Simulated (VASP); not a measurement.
A run of VASP 6.6.1:

File POSCAR:

```
TiH2
1.0
   -1.5965000000      1.5965000000      2.1335000000
    1.5965000000     -1.5965000000      2.1335000000
    1.5965000000      1.5965000000     -2.1335000000
Ti H
1 2
Direct
    0.0000000000      0.0000000000      0.0000000000
    0.7500000000      0.2500000000      0.5000000000
    0.2500000000      0.7500000000      0.5000000000
```

File INCAR.step1:

```
PREC     = Accurate       # precision mode
ENCUT    = 550            # plane-wave cutoff, eV
ISMEAR   = 0              # smearing method
SIGMA    = 0.1            # smearing width, eV
LREAL    = F              # projectors in reciprocal space
LASPH    = T              # aspherical terms in the spheres
NELM     = 120            # most SCF steps
NBANDS   = 14             # bands
GGA      = PE             # functional
ALGO     = Normal         # electronic algorithm
EDIFF    = 1E-5           # SCF threshold, eV
LWAVE    = T              # write WAVECAR
LCHARG   = F              # write CHGCAR
GGA_COMPAT= F
```

Contents of INCAR.step2:

```
PREC     = Accurate       # precision mode
ENCUT    = 550            # plane-wave cutoff, eV
EDIFF    = 1E-6           # SCF threshold, eV
ISMEAR   = 0              # smearing method
SIGMA    = 0.1            # smearing width, eV
LREAL    = F              # projectors in reciprocal space
LASPH    = T              # aspherical terms in the spheres
NELM     = 120            # most SCF steps
ALGO     = Normal         # electronic algorithm
ISIF     = 2              # what is computed and relaxed
LWAVE    = F              # write WAVECAR
LCHARG   = F              # write CHGCAR
METAGGA  = R2SCAN         # meta-GGA
LMIXTAU  = T            
NBANDS   = 14             # bands
ISTART   = 1            
GGA_COMPAT= F
```

Contents of KPOINTS:

```
Automatic mesh
0
Gamma
  8 8 8
```

Potentials or basis: VASP PAW PBE potentials, release 64 (Ti_sv, H).

Command:

```bash
$ cat potpaw_PBE.64/Ti_sv/POTCAR potpaw_PBE.64/H/POTCAR > POTCAR
$ cp INCAR.step1 INCAR
$ mpirun -np 1 vasp_std > vasp.out
$ cp INCAR.step2 INCAR
$ mpirun -np 1 vasp_std > vasp.out
```

Hardware: 1 thread of AMD EPYC 7R13 Processor (Zen 3), with other jobs on the host.

Task: How long does it take, and how much memory?

Result: Run time: 73 s on 1 thread of AMD EPYC 7R13 Processor (Zen 3) (shared host), peak memory 0.12 GiB. Counts: k points 59.
